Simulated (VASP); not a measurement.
# Si in VASP: single point with PBE+D3(BJ)

Aim: the single point of Si with PBE+D3(BJ).

Everything below comes from runs of VASP 6.6.1. Logs are shortened: lines on timing, memory, paths and dates and some standing lists are left out, and cuts for length are marked.

## Step 1: The cell of the first run

The cell holds a slab with vacuum, 4 atoms: a = 3.848 Å, b = 3.848 Å, c = 18.442 Å, α = 90.00°, β = 90.00°, γ = 120.00°.

## Step 2: Single point, PBE+D3(BJ)

Contents of INCAR:

```
PREC     = Accurate       # precision mode
ENCUT    = 400            # plane-wave cutoff, eV
EDIFF    = 1E-6           # SCF threshold, eV
ISMEAR   = 1              # smearing method
SIGMA    = 0.1            # smearing width, eV
LREAL    = F              # projectors in reciprocal space
LASPH    = T              # aspherical terms in the spheres
NELM     = 120            # most SCF steps
ALGO     = Normal         # electronic algorithm
ISIF     = 2              # what is computed and relaxed
LWAVE    = F              # write WAVECAR
LCHARG   = T              # write CHGCAR
LDIPOL   = T            
IDIPOL   = 3            
DIPOL    = 0.5 0.5 0.373
GGA      = PE             # functional
IVDW     = 12             # dispersion correction
LELF     = T              # ELF
LVHAR    = T            
LVACPOTAV= T            
NBANDS   = 16             # bands
GGA_COMPAT= F            
NELMDL   = -8
```

Contents of KPOINTS:

```
regular mesh
0
Gamma
  9 9 1
```

Contents of POSCAR:

```
Si
1.0
    3.8475254748      0.0000000000      0.0000000000
   -1.9237627374      3.3320548028      0.0000000000
    0.0000000000      0.0000000000     18.4415958287
Si
4
Direct
    0.3333333333      0.6666666667      0.2695427207
    0.6666666667      0.3333333333      0.2440135898
    0.0000000000      1.5000000000      0.5011277719
    0.3333333333      1.1666666667      0.4755986410
```

Potentials or basis: VASP PAW PBE potentials, release 64 (Si).

Started as:

```bash
$ cat potpaw_PBE.64/Si/POTCAR > POTCAR
$ mpirun -np 1 vasp_std > vasp.out
```

OUTCAR:

```text
PREC = Accurate
   ENCUT = 400
   EDIFF = 1E-6
   ISMEAR = 1
   LREAL = F
   LASPH = T
   NELM = 120
   ISIF = 2
   GGA = PE
   IVDW = 12
   NELMDL = -8
 IVDW          = 12

 ion  position               nearest neighbor table
   1  0.333  0.667  0.270-   2 2.27   2 2.27   2 2.27
   2  0.667  0.333  0.244-   1 2.27   1 2.27   1 2.27
   3  0.000  0.500  0.501-   4 2.27   4 2.27   4 2.27
   4  0.333  0.167  0.476-   3 2.27   3 2.27   3 2.27

  LATTYP: Found a hexagonal cell.
 ALAT       =     3.8475254748
 C/A-ratio  =     4.7931055816

  Lattice vectors:

 A1 = (   3.8475254748,   0.0000000000,   0.0000000000)
 A2 = (  -1.9237627374,   3.3320548028,   0.0000000000)
 A3 = (   0.0000000000,   0.0000000000,  18.4415958287)

Analysis of symmetry for initial positions (statically):
=====================================================================
 Subroutine PRICEL returns:
 Original cell was already a primitive cell.

 Routine SETGRP: Setting up the symmetry group for a
 hexagonal supercell.

 Subroutine GETGRP returns: Found  4 space group operations
 (whereof  2 operations were pure point group operations)
 out of a pool of 24 trial point group operations.

The static configuration has the point symmetry C_1h.
 The point group associated with its full space group is C_2h.

Analysis of symmetry for dynamics (positions and initial velocities):
=====================================================================
 Subroutine PRICEL returns:
 Original cell was already a primitive cell.

 Routine SETGRP: Setting up the symmetry group for a
 hexagonal supercell.

 Subroutine GETGRP returns: Found  4 space group operations
 (whereof  2 operations were pure point group operations)
 out of a pool of 24 trial point group operations.

The dynamic configuration has the point symmetry C_1h.
 The point group associated with its full space group is C_2h.

 Subroutine INISYM returns: Found  4 space group operations
 (whereof  2 operations are pure point group operations),
 and found     1 'primitive' translations

----------------------------------------------------------------------------------------

                                     Primitive cell

  volume of cell :     236.4243

  direct lattice vectors                    reciprocal lattice vectors
     3.847525475  0.000000000  0.000000000     0.259907311  0.150057556  0.000000000
    -1.923762737  3.332054803  0.000000000     0.000000000  0.300115112  0.000000000
     0.000000000  0.000000000 18.441595829     0.000000000  0.000000000  0.054225242

  length of vectors
     3.847525475  3.847525475 18.441595829     0.300115112  0.300115112  0.054225242

  position of ions in fractional coordinates (direct lattice)
     0.333333333  0.666666667  0.269542721
     0.666666667  0.333333333  0.244013590
     1.000000000  0.500000000  0.501127772
     0.333333333  0.166666667  0.475598641

  ion indices of the primitive-cell ions
   primitive index   ion index
                 1           1
                 2           2
                 3           3
                 4           4

----------------------------------------------------------------------------------------

 KPOINTS: regular mesh

Automatic generation of k-mesh.
 Grid dimensions read from file:
 generate k-points for:    9    9    1

 Generating k-lattice:

  Cartesian coordinates                     Fractional coordinates (reciprocal lattice)
     0.028878590  0.016673062  0.000000000     0.111111111  0.000000000  0.000000000
     0.000000000  0.033346124  0.000000000     0.000000000  0.111111111  0.000000000
     0.000000000  0.000000000  0.054225242     0.000000000  0.000000000  1.000000000

  Length of vectors
     0.033346124  0.033346124  0.054225242

  Shift w.r.t. Gamma in fractional coordinates (k-lattice)
     0.000000000  0.000000000  0.000000000

 Subroutine IBZKPT returns following result:
 ===========================================

 Found     25 irreducible k-points:

 Following reciprocal coordinates:
            Coordinates               Weight
  0.000000  0.000000  0.000000      1.000000
  0.111111  0.000000  0.000000      2.000000
  0.000000  0.111111  0.000000      4.000000
  0.222222  0.000000  0.000000      2.000000
  0.000000  0.222222  0.000000      4.000000
  0.333333  0.000000  0.000000      2.000000
[... 16 lines left out ...]
 -0.222222 -0.444444  0.000000      4.000000
  0.444444  0.333333  0.000000      4.000000
   k-points           NKPTS =     25   k-points in BZ     NKDIM =     25   number of bands    NBANDS=     16
   number of dos      NEDOS =    301   number of ions     NIONS =      4
   total plane-waves  NPLWV =  94080
   dimension x,y,z NGX =    28 NGY =   28 NGZ =  120
   dimension x,y,z NGXF=    56 NGYF=   56 NGZF=  240
   ions per type =               4
   NGX,Y,Z   is equivalent  to a cutoff of  12.10, 12.10, 10.82 a.u.
   NGXF,Y,Z  is equivalent  to a cutoff of  24.20, 24.20, 21.64 a.u.
 SYSTEM =  unknown system
   PREC   = accura    normal or accurate (medium, high low for compatibility)
   ISTART =      0    job   : 0-new  1-cont  2-samecut
   ICHARG =      2    charge: 1-file 2-atom 10-const
   ISPIN  =      1    spin polarized calculation?
   LNONCOLLINEAR =      F non collinear calculations
   LSORBIT =      F    spin-orbit coupling
   LASPH  =      T    aspherical Exc in radial PAW
   ENCUT  =  400.0 eV  29.40 Ry    5.42 a.u.   6.27  6.27 30.07*2*pi/ulx,y,z
   NELM   =    120;   NELMIN=  2; NELMDL= -8     # of ELM steps
   EDIFF  = 0.1E-05   stopping-criterion for ELM
   LREAL  =      F    real-space projection
   EDIFFG = 0.1E-04   stopping-criterion for IOM
   NSW    =      0    number of steps for IOM
   IBRION =     -1    ionic relax: 0-MD 1-quasi-New 2-CG
   NFREE  =      0    steps in history (QN), initial steepest desc. (CG)
   ISIF   =      2    stress and relaxation
   ISYM   =      2    0-nonsym 1-usesym 2-fastsym
   POTIM  = 0.5000    time-step for ionic-motion
   TEBEG  =    0.0;   TEEND  =   0.0 temperature during run
   PSTRESS=    0.0 pullay stress
   NELECT =      16.0000    total number of electrons
   NUPDOWN=      -1.0000    fix difference up-down
   EMIN   =  10.00;   EMAX   =-10.00  energy-range for DOS
   EFERMI =   0.00;   METHOD = LEGACY
   ISMEAR =     1;   SIGMA  =   0.10  broadening in eV -4-tet -1-fermi 0-gaus
   EFERMI_NEDOS =   21; number of points for ismear=-14 and -15
   IALGO  =     38    algorithm
   IMIX   =      4    mixing-type and parameters
     AMIX     =   0.40;   BMIX     =  1.00
     AMIX_MAG =   1.60;   BMIX_MAG =  1.00
  volume/ion in A,a.u.               =      59.11       398.87
  Fermi-wavevector in a.u.,A,eV,Ry     =   0.667141  1.260713  6.055637  0.445077
  Thomas-Fermi vector in A             =   1.741657
   LORBIT       =      0    0 simple, 1 ext, 2 COOP (PROOUT), +10 PAW based schemes
   GGA     = PE    functional components
   LHFCALC =     F    Hartree Fock is set to
   AEXX    =    0.0000 exact exchange contribution
   IVDW    =    12    specifies the selected vdW correction
   LEPSILON=     F    determine dielectric tensor
   LRPA    =     F    only Hartree local field effects (RPA)
 non-spin polarized calculation
 Methfessel and Paxton  Order N= 1 SIGMA  =   0.10
  energy-cutoff  :      400.00
  volume of cell :      236.42
 maximum number of plane-waves:      4311
 NGX is ok and might be reduce to    28

 dipolmoment           0.000000      0.000000      0.000053 electrons x Angstroem

 number of electron      16.0000000 magnetization

 dipolmoment           0.000000      0.000000     -0.000001 electrons x Angstroem

 Free energy of the ion-electron system (eV)
  ---------------------------------------------------
  ext. energy  EPLUGINS =         0.00000000
  ---------------------------------------------------
  free energy    TOTEN  =       -19.15600699 eV

  energy without entropy =      -19.15734823  energy(sigma->0) =      -19.15645407

 E-fermi :  -1.2943     XC(G=0):  -4.2008

 val. band max:       -1.3449317384   @ k =   0.3333   0.3333   0.0000
 cond. band min:      -0.8013928801   @ k =  -0.1111  -0.4444   0.0000
 fundamental gap:      0.5435388583
 Fermi energy:        -1.2943288107

 k-point     1 :       0.0000    0.0000    0.0000
  band No.  band energies     occupation
      1     -12.1817      2.00000
      2     -12.0494      2.00000
      3      -4.7101      2.00000
      4      -3.7052      2.00000
      5      -2.2212      2.00000
      6      -2.2056      2.00000
[... 8 lines left out ...]
     15       2.0343      0.00000
     16       2.5913      0.00000

 k-point     2 :       0.1111    0.0000    0.0000
  band No.  band energies     occupation
      1     -12.0359      2.00000
      2     -11.9042      2.00000
      3      -4.5995      2.00000
      4      -3.6752      2.00000
      5      -3.1947      2.00000
      6      -3.0781      2.00000
[... 8 lines left out ...]
     15       2.5740      0.00000
     16       2.6708      0.00000

 k-point     3 :       0.0000    0.1111    0.0000
  band No.  band energies     occupation
      1     -12.0358      2.00000
      2     -11.9042      2.00000
      3      -4.5932      2.00000
      4      -3.6942      2.00000
      5      -3.1674      2.00000
      6      -3.0953      2.00000
[... 8 lines left out ...]
     15       2.5642      0.00000
     16       2.6706      0.00000
[... 362 lines left out ...]
 k-point    23 :      -0.2222   -0.4444    0.0000
  band No.  band energies     occupation
      1      -9.6749      2.00000
      2      -9.5709      2.00000
      3      -8.1193      2.00000
      4      -8.0306      2.00000
      5      -5.0975      2.00000
      6      -5.0333      2.00000
[... 8 lines left out ...]
     15       4.6295      0.00000
     16       5.1554      0.00000

 k-point    24 :       0.4444    0.3333    0.0000
  band No.  band energies     occupation
      1      -9.6778      2.00000
      2      -9.5688      2.00000
      3      -8.1251      2.00000
      4      -8.0232      2.00000
      5      -5.1064      2.00000
      6      -5.0257      2.00000
[... 8 lines left out ...]
     15       4.7277      0.00000
     16       5.0663      0.00000

 [... further k-points ...]

------------------------ aborting loop because EDIFF is reached ----------------------------------------

 Edisp (eV)   -0.99394

 E8    (eV) :    -0.4229

  FORCE on cell =-STRESS in cart. coord.  units (eV):
  Direction    XX          YY          ZZ          XY          YZ          ZX
  --------------------------------------------------------------------------------------
  -------------------------------------------------------------------------------------
  Total      -0.18285    -0.25283    -0.65772     0.06061    -0.06050    -0.10479
  in kB      -1.23910    -1.71336    -4.45716     0.41072    -0.40998    -0.71011
  external pressure =       -2.47 kB  Pullay stress =        0.00 kB

 VOLUME and BASIS-vectors are now :
 -----------------------------------------------------------------------------
  energy-cutoff  :      400.00
  volume of cell :      236.42
      direct lattice vectors                 reciprocal lattice vectors
     3.847525475  0.000000000  0.000000000     0.259907311  0.150057556  0.000000000
    -1.923762737  3.332054803  0.000000000     0.000000000  0.300115112  0.000000000
     0.000000000  0.000000000 18.441595829     0.000000000  0.000000000  0.054225242

 POSITION                                       TOTAL-FORCE (eV/Angst)
 -----------------------------------------------------------------------------------
     -0.00000      2.22137      4.97080         0.010491      0.006057      0.134497
      1.92376      1.11068      4.50000         0.013707      0.007914      0.026159
     -0.96188      1.66603      9.24160        -0.013707     -0.007914     -0.026159
      0.96188      0.55534      8.77080        -0.010491     -0.006057     -0.134497
 -----------------------------------------------------------------------------------
    total drift:                                0.000000     -0.000000     -0.000008

  FREE ENERGIE OF THE ION-ELECTRON SYSTEM (eV)
  ---------------------------------------------------
  free  energy   TOTEN  =       -20.1499471446 eV

  energy  without entropy=      -20.1512883765  energy(sigma->0) =      -20.15039422

 vacuum level on the upper side and lower side of the slab         3.617         3.617
```

Wall time 2.9 min (1 thread of Intel Xeon 8481C, shared host); peak memory 0.29 GiB.

Results:

```
Free energy                : -20.1499 eV
Largest force              : 0.135 eV/Å
Band gap on the k mesh     : 0.54 eV (least direct gap 0.66 eV)
Dispersion energy per atom : -0.248 eV
```

Forces on the atoms (eV/Å):
```
Si   0.010  0.006  0.134
Si   0.014  0.008  0.026
Si  -0.014 -0.008 -0.026
Si  -0.010 -0.006 -0.134
```
